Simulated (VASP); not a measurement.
# Os (P6_3/mmc) in VASP: notebook

Runs on Os. Level: BLYP. Tasks: single point.

Program: VASP 6.6.1. These are calculated values, not measurements. Logs are shortened: lines on timing, memory, paths and dates and some standing lists are left out, and cuts for length are marked.

**1. The cell of the first run**

Symmetry: P6_3/mmc, No. 194, hexagonal system. The conventional cell has a = 2.835 Å, b = 2.835 Å, c = 4.456 Å, α = 90.00°, β = 90.00°, γ = 120.00°. Within 3.6 Å of Os (site symmetry -6m2) lie 12 Os at 2.76 to 2.83 Å.

**2. Single point, BLYP (15.51 Å³/atom)**

Contents of INCAR:

```
SYSTEM = Os
PREC     = Accurate       ! precision mode
ENCUT    = 560            ! plane-wave cutoff, eV
EDIFF    = 1E-6           ! SCF threshold, eV
ISMEAR   = -1             ! smearing method
SIGMA    = 0.1            ! smearing width, eV
LREAL    = .FALSE.        ! projectors in reciprocal space
LASPH    = .TRUE.         ! aspherical terms in the spheres
NELM     = 120            ! most SCF steps
ALGO     = Normal         ! electronic algorithm
ISIF     = 2              ! what is computed and relaxed
LWAVE    = .FALSE.        ! write WAVECAR
LCHARG   = .FALSE.        ! write CHGCAR
GGA      = B5             ! functional
ALDAX    = 1.0          
AGGAX    = 1.0          
AGGAC    = 1.0          
ALDAC    = 0.0          
NBANDS   = 23             ! bands
GGA_COMPAT= .FALSE.
```

Contents of KPOINTS:

```
Automatic mesh
0
G
  21 21 12
  0 0 0
```

Contents of POSCAR:

```
Os
1.0
    2.8347708512      0.0000000000      0.0000000000
   -1.4173854256      2.4549835711      0.0000000000
    0.0000000000      0.0000000000      4.4561790437
Os
2
Direct
    0.3333333333      0.6666666667      0.2500000000
    0.6666666667      0.3333333333      0.7500000000
```

Potentials or basis: VASP PAW PBE potentials, release 64 (Os_sv_GW).

Launch:

```console
cat potpaw_PBE.64/Os_sv_GW/POTCAR > POTCAR
mpirun -np 1 vasp_std > vasp.out
```

OUTCAR:

```text
SYSTEM = Os
   PREC = Accurate
   ENCUT = 560
   EDIFF = 1E-6
   ISMEAR = -1
   LREAL = .FALSE.
   LASPH = .TRUE.
   NELM = 120
   ISIF = 2
   GGA = B5

 ion  position               nearest neighbor table
   1  0.333  0.667  0.250-   2 2.76   2 2.76   2 2.76   2 2.76   2 2.76   2 2.76
   2  0.667  0.333  0.750-   1 2.76   1 2.76   1 2.76   1 2.76   1 2.76   1 2.76

  LATTYP: Found a hexagonal cell.
 ALAT       =     2.8347708512
 C/A-ratio  =     1.5719715200

  Lattice vectors:

 A1 = (   2.8347708512,   0.0000000000,   0.0000000000)
 A2 = (  -1.4173854256,   2.4549835711,   0.0000000000)
 A3 = (   0.0000000000,   0.0000000000,   4.4561790437)

Analysis of symmetry for initial positions (statically):
=====================================================================
 Subroutine PRICEL returns:
 Original cell was already a primitive cell.

 Routine SETGRP: Setting up the symmetry group for a
 hexagonal supercell.

 Subroutine GETGRP returns: Found 24 space group operations
 (whereof 12 operations were pure point group operations)
 out of a pool of 24 trial point group operations.

The static configuration has the point symmetry D_3d.
 The point group associated with its full space group is D_6h.

Analysis of symmetry for dynamics (positions and initial velocities):
=====================================================================
 Subroutine PRICEL returns:
 Original cell was already a primitive cell.

 Routine SETGRP: Setting up the symmetry group for a
 hexagonal supercell.

 Subroutine GETGRP returns: Found 24 space group operations
 (whereof 12 operations were pure point group operations)
 out of a pool of 24 trial point group operations.

The dynamic configuration has the point symmetry D_3d.
 The point group associated with its full space group is D_6h.

 Subroutine INISYM returns: Found 24 space group operations
 (whereof 12 operations are pure point group operations),
 and found     1 'primitive' translations

----------------------------------------------------------------------------------------

                                     Primitive cell

  volume of cell :      31.0120

  direct lattice vectors                    reciprocal lattice vectors
     2.834770851  0.000000000  0.000000000     0.352762199  0.203667351  0.000000000
    -1.417385426  2.454983571  0.000000000     0.000000000  0.407334701  0.000000000
     0.000000000  0.000000000  4.456179044     0.000000000  0.000000000  0.224407500

  length of vectors
[... 80 lines left out ...]
   ENCUT  =  560.0 eV  41.16 Ry    6.42 a.u.   5.47  5.47  8.60*2*pi/ulx,y,z
   NELM   =    120;   NELMIN=  2; NELMDL= -5     # of ELM steps
   EDIFF  = 0.1E-05   stopping-criterion for ELM
   LREAL  =      F    real-space projection
   EDIFFG = 0.1E-04   stopping-criterion for IOM
   NSW    =      0    number of steps for IOM
   IBRION =     -1    ionic relax: 0-MD 1-quasi-New 2-CG
   NFREE  =      0    steps in history (QN), initial steepest desc. (CG)
   ISIF   =      2    stress and relaxation
   ISYM   =      2    0-nonsym 1-usesym 2-fastsym
   POTIM  = 0.5000    time-step for ionic-motion
   TEBEG  =    0.0;   TEEND  =   0.0 temperature during run
   PSTRESS=    0.0 pullay stress
   NELECT =      32.0000    total number of electrons
   NUPDOWN=      -1.0000    fix difference up-down
   EMIN   =  10.00;   EMAX   =-10.00  energy-range for DOS
   EFERMI =   0.00;   METHOD = LEGACY
   ISMEAR =    -1;   SIGMA  =   0.10  broadening in eV -4-tet -1-fermi 0-gaus
   EFERMI_NEDOS =   21; number of points for ismear=-14 and -15
   IALGO  =     38    algorithm
   IMIX   =      4    mixing-type and parameters
     AMIX     =   0.40;   BMIX     =  1.00
     AMIX_MAG =   1.60;   BMIX_MAG =  1.00
  volume/ion in A,a.u.               =      15.51       104.64
  Fermi-wavevector in a.u.,A,eV,Ry     =   1.654303  3.126180 37.235321  2.736719
  Thomas-Fermi vector in A             =   2.742594
   LORBIT       =      0    0 simple, 1 ext, 2 COOP (PROOUT), +10 PAW based schemes
   GGA     = B5    functional components
   LHFCALC =     F    Hartree Fock is set to
   AEXX    =    0.0000 exact exchange contribution
   IVDW    =     0    specifies the selected vdW correction
   LEPSILON=     F    determine dielectric tensor
   LRPA    =     F    only Hartree local field effects (RPA)
 non-spin polarized calculation
  energy-cutoff  :      560.00
  volume of cell :       31.01
 maximum number of plane-waves:       965
 NGX is ok and might be reduce to    24

 number of electron      31.9999999 magnetization

 Free energy of the ion-electron system (eV)
  ---------------------------------------------------
  ext. energy  EPLUGINS =         0.00000000
  ---------------------------------------------------
  free energy    TOTEN  =       -21.56176773 eV

  energy without entropy =      -21.51291841  energy(sigma->0) =      -21.53734307

 E-fermi :  12.4996     XC(G=0): -13.2820

 val. band max:       12.4987010763   @ k =   0.1905   0.0952   0.0000
 cond. band min:      12.5025531797   @ k =   0.2857   0.0952   0.0000
 fundamental gap:      0.0038521034
 Fermi energy:        12.4995865169

 k-point     1 :       0.0000    0.0000    0.0000
  band No.  band energies     occupation
      1     -73.5810      2.00000
      2     -73.5042      2.00000
      3     -33.6164      2.00000
      4     -32.9533      2.00000
      5     -32.9533      2.00000
      6     -32.8210      2.00000
[... 613 lines left out ...]
     22      25.6666      0.00000
     23      26.9296      0.00000

 [... further k-points ...]

------------------------ aborting loop because EDIFF is reached ----------------------------------------

  FORCE on cell =-STRESS in cart. coord.  units (eV):
  Direction    XX          YY          ZZ          XY          YZ          ZX
  --------------------------------------------------------------------------------------
  -------------------------------------------------------------------------------------
  Total       -2.3692564     -2.3692564     -2.4065649     -0.0000000      0.0000000      0.0000000
  in kB     -122.4033978   -122.4033978   -124.3308734     -0.0000000      0.0000000      0.0000000
  external PRESSURE =    -123.0458896 kB  Pullay stress =       0.0000000 kB

 VOLUME and BASIS-vectors are now :
 -----------------------------------------------------------------------------
  energy-cutoff  :      560.00
  volume of cell :       31.01
      direct lattice vectors                 reciprocal lattice vectors
     2.834770851  0.000000000  0.000000000     0.352762199  0.203667351  0.000000000
    -1.417385426  2.454983571  0.000000000     0.000000000  0.407334701  0.000000000
     0.000000000  0.000000000  4.456179044     0.000000000  0.000000000  0.224407500

 POSITION                                       TOTAL-FORCE (eV/Angst)
 -----------------------------------------------------------------------------------
     -0.00000      1.63666      1.11404         0.000000      0.000000      0.000000
      1.41739      0.81833      3.34213        -0.000000      0.000000      0.000000
 -----------------------------------------------------------------------------------
    total drift:                               -0.000000      0.000000     -0.000000

  FREE ENERGIE OF THE ION-ELECTRON SYSTEM (eV)
  ---------------------------------------------------
  free  energy   TOTEN  =       -21.5617677327 eV

  energy  without entropy=      -21.5129184136  energy(sigma->0) =      -21.53734307
```

Wall time 2.5 min (1 thread of Intel Xeon Platinum 8259CL at 2.50GHz (Skylake/Cascade Lake), shared host); peak memory 0.34 GiB.

What came out:

```
Free energy            : -21.5618 eV
Pressure               : -12.3 GPa
Band gap on the k mesh : zero (bands 16 and 17 overlap by 3.30 eV)
```

Caveat: the cell stands under tension; the PAW data sets were made with another functional, which shifts forces and pressure a little; spin-orbit coupling is left out, which moves the levels of the heavy elements.

**3. Single point, BLYP (14.91 Å³/atom)**

This run uses another cell than the first one, of 14.91 Å³/atom.

Contents of INCAR:

```
  AGGAC = 1.0
  AGGAX = 1.0
  ALDAC = 0.0
  ALDAX = 1.0
  ALGO = Normal
  EDIFF = 1E-6
  ENCUT = 560
  GGA = B5
  GGA_COMPAT = F
  ISIF = 2
  ISMEAR = -1
  LASPH = T
  LCHARG = F
  LREAL = F
  LWAVE = F
  NBANDS = 23
  NELM = 120
  PREC = Accurate
  SIGMA = 0.1
```

Contents of KPOINTS:

```
k-points
0
Gamma
  21 21 12
```

Contents of POSCAR:

```
Os
1.0
    2.7979514778      0.0000000000      0.0000000000
   -1.3989757389      2.4230970584      0.0000000000
    0.0000000000      0.0000000000      4.3983000374
Os
2
Direct
    0.3333333333      0.6666666667      0.2500000000
    0.6666666667      0.3333333333      0.7500000000
```

Potentials or basis: VASP PAW PBE potentials, release 64 (Os_sv_GW).

Launch:

```console
cat potpaw_PBE.64/Os_sv_GW/POTCAR > POTCAR
mpirun -np 1 vasp_std > vasp.out
```

OUTCAR:

```text
EDIFF = 1E-6
   ENCUT = 560
   GGA = B5
   ISIF = 2
   ISMEAR = -1
   LASPH = T
   LREAL = F
   NELM = 120
   PREC = Accurate

 ion  position               nearest neighbor table
   1  0.333  0.667  0.250-   2 2.73   2 2.73   2 2.73   2 2.73   2 2.73   2 2.73
   2  0.667  0.333  0.750-   1 2.73   1 2.73   1 2.73   1 2.73   1 2.73   1 2.73

  LATTYP: Found a hexagonal cell.
 ALAT       =     2.7979514778
 C/A-ratio  =     1.5719715200

  Lattice vectors:

 A1 = (   2.7979514778,   0.0000000000,   0.0000000000)
 A2 = (  -1.3989757389,   2.4230970584,   0.0000000000)
 A3 = (   0.0000000000,   0.0000000000,   4.3983000374)

Analysis of symmetry for initial positions (statically):
=====================================================================
 Subroutine PRICEL returns:
 Original cell was already a primitive cell.

 Routine SETGRP: Setting up the symmetry group for a
 hexagonal supercell.

 Subroutine GETGRP returns: Found 24 space group operations
 (whereof 12 operations were pure point group operations)
 out of a pool of 24 trial point group operations.
[... 160 lines left out ...]
  ---------------------------------------------------
  free energy    TOTEN  =       -21.59768932 eV

  energy without entropy =      -21.55157624  energy(sigma->0) =      -21.57463278

 E-fermi :  13.1998     XC(G=0): -13.5188

 val. band max:       13.1995763330   @ k =   0.4762   0.0476   0.5000
 cond. band min:      13.2001090836   @ k =   0.4286   0.0476   0.3333
 fundamental gap:      0.0005327506
 Fermi energy:        13.1997886745

 k-point     1 :       0.0000    0.0000    0.0000
  band No.  band energies     occupation
      1     -72.9314      2.00000
      2     -72.8412      2.00000
      3     -33.0458      2.00000
      4     -32.2850      2.00000
      5     -32.2850      2.00000
      6     -32.1328      2.00000
[... 613 lines left out ...]
     22      26.8325      0.00000
     23      28.0657      0.00000

 [... further k-points ...]

------------------------ aborting loop because EDIFF is reached ----------------------------------------

  FORCE on cell =-STRESS in cart. coord.  units (eV):
  Direction    XX          YY          ZZ          XY          YZ          ZX
  --------------------------------------------------------------------------------------
  -------------------------------------------------------------------------------------
  Total       -0.0362663     -0.0362663      0.1326688     -0.0000000      0.0000000     -0.0000000
  in kB       -1.9485810     -1.9485810      7.1282587     -0.0000000      0.0000000     -0.0000000
  external PRESSURE =       1.0770322 kB  Pullay stress =       0.0000000 kB

 VOLUME and BASIS-vectors are now :
 -----------------------------------------------------------------------------
  energy-cutoff  :      560.00
  volume of cell :       29.82
      direct lattice vectors                 reciprocal lattice vectors
     2.797951478  0.000000000  0.000000000     0.357404340  0.206347492  0.000000000
    -1.398975739  2.423097058  0.000000000     0.000000000  0.412694983  0.000000000
     0.000000000  0.000000000  4.398300037     0.000000000  0.000000000  0.227360569

 POSITION                                       TOTAL-FORCE (eV/Angst)
 -----------------------------------------------------------------------------------
     -0.00000      1.61540      1.09958         0.000000      0.000000      0.000000
      1.39898      0.80770      3.29873        -0.000000     -0.000000      0.000000
 -----------------------------------------------------------------------------------
    total drift:                               -0.000000      0.000000     -0.000000

  FREE ENERGIE OF THE ION-ELECTRON SYSTEM (eV)
  ---------------------------------------------------
  free  energy   TOTEN  =       -21.5976893222 eV

  energy  without entropy=      -21.5515762406  energy(sigma->0) =      -21.57463278
```

OSZICAR:

```text
N       E                     dE             d eps       ncg     rms          rms(c)
DAV:   1     0.329407538884E+03    0.32941E+03   -0.23576E+04 15944   0.156E+03
DAV:   2    -0.131040305892E+02   -0.34251E+03   -0.32824E+03 18616   0.479E+02
DAV:   3    -0.239852131956E+02   -0.10881E+02   -0.10773E+02 18942   0.818E+01
DAV:   4    -0.240329361181E+02   -0.47723E-01   -0.47706E-01 16991   0.601E+00
DAV:   5    -0.240331185591E+02   -0.18244E-03   -0.18243E-03 18994   0.334E-01    0.122E+02
DAV:   6    -0.218355768899E+02    0.21975E+01   -0.37784E+00 16814   0.144E+01    0.646E+01
DAV:   7    -0.216387383533E+02    0.19684E+00   -0.14850E+00 18326   0.849E+00    0.124E+01
DAV:   8    -0.215981908553E+02    0.40547E-01   -0.15192E-01 16436   0.333E+00    0.102E+00
DAV:   9    -0.215977975297E+02    0.39333E-03   -0.26355E-03 18636   0.378E-01    0.619E-01
DAV:  10    -0.215976822376E+02    0.11529E-03   -0.19164E-04 16744   0.156E-01    0.429E-01
DAV:  11    -0.215976890597E+02   -0.68220E-05   -0.46189E-06 15869   0.218E-02    0.337E-02
DAV:  12    -0.215976893222E+02   -0.26257E-06   -0.15611E-07  9786   0.343E-03
   1 F= -.21597689E+02 E0= -.21574633E+02  d E =-.461131E-01
```

stdout:

```text
POSCAR found type information on POSCAR Os
 POSCAR found :  1 types and       2 ions
 scaLAPACK will be used
 -----------------------------------------------------------------------------
|                                                                             |
|                                                                             |
|     You enforced a specific xc type in the INCAR file but a different       |
|     I HOPE YOU KNOW WHAT YOU ARE DOING!                                     |
|                                                                             |
 -----------------------------------------------------------------------------

 LDA part: xc-table for (Slater(with rela. corr.)+VWN5), standard interpolation
 POSCAR, INCAR and KPOINTS ok, starting setup
 FFT: planning ... GRIDC
 FFT: planning ... GRID_SOFT
 FFT: planning ... GRID
 WAVECAR not read
 entering main loop
```

Wall time 3.6 min (1 thread of Intel Xeon Platinum 8259CL at 2.50GHz (Skylake/Cascade Lake), shared host); peak memory 0.34 GiB.

What came out:

```yaml
Free_energy: -21.5977 eV
Pressure: 0.1 GPa
Band_gap_on_the_k_mesh: zero (bands 16 and 17 overlap by 3.52 eV)
```

Levels at points of the mesh, in eV from the Fermi level:
| k point | band 13 | band 14 | band 15 | band 16 | band 17 | band 18 | band 19 | band 20 |
| --- | --- | --- | --- | --- | --- | --- | --- | --- |
| (0.00, 0.00, 0.00) | -2.53 | -2.05 | -2.05 | -1.52 | -1.52 | 0.41 | 1.49 | 1.49 |
| (0.00, 0.00, 0.50) | -3.01 | -3.01 | -3.01 | -3.01 | 0.75 | 0.75 | 0.75 | 0.75 |

Caveat: the PAW data sets were made with another functional, which shifts forces and pressure a little; spin-orbit coupling is left out, which moves the levels of the heavy elements.
